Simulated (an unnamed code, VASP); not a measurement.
One calculation of H, two programs

```
H
1.0
    -1.74519    1.74519    2.17198
     1.74519   -1.74519    2.17198
     1.74519    1.74519   -2.17198
H
2
Direct
  0.91260 0.91260 0.00000
  0.08740 0.08740 0.00000
```

Alike in both runs: functional PBEsol; k mesh 10 × 10 × 10; no spin polarisation.

The unnamed code relaxed the structure, and its values are those at the end. VASP's run is a single point on that final structure, the one shown.

|  | VASP | unnamed code |
| --- | --- | --- |
| version | VASP 6.6.1 | unnamed code |
| potentials or method | VASP PAW PBE potentials, release 64 (H), cutoff 500 eV | all-electron LAPW, scalar-relativistic |
| occupations | gaussian, width 0.01 eV | fixed |

The unnamed code gave:

- gap on the k mesh at the Fermi level (eV): 8.83
- pressure (GPa): 0.0
- rms of the force components (eV/Å): 0.000

**Question.** Estimate VASP's values.

**Answer.** gap on the k mesh at the Fermi level (eV): 8.83; pressure (GPa): -0.2; rms of the force components (eV/Å): 0.004.

VASP's potentials were made for PBE, not for PBEsol. The unnamed code ran all-electron here, and VASP with PAW potentials.

Cost of the runs:

|  | unnamed code | VASP |
| --- | --- | --- |
| wall time | 29 s | not given |
| run on | 1 thread | 1 core |
| processor | Arm Neoverse V1 | Intel Xeon Platinum 8375C (Ice Lake) |
| launch command | `dft run input.yaml --threads 1 --pin off --max-ram 3072MiB --backend cpu --events-out ev --progress --plain --runs-dir out` | `mpirun -np 1 vasp_std > vasp.out` |

Each run was timed once on a host shared with other jobs, which can slow it. The unnamed code's time covers its whole relaxation, of 3 steps. The unnamed code was a development build. These times show the scale of the cost.
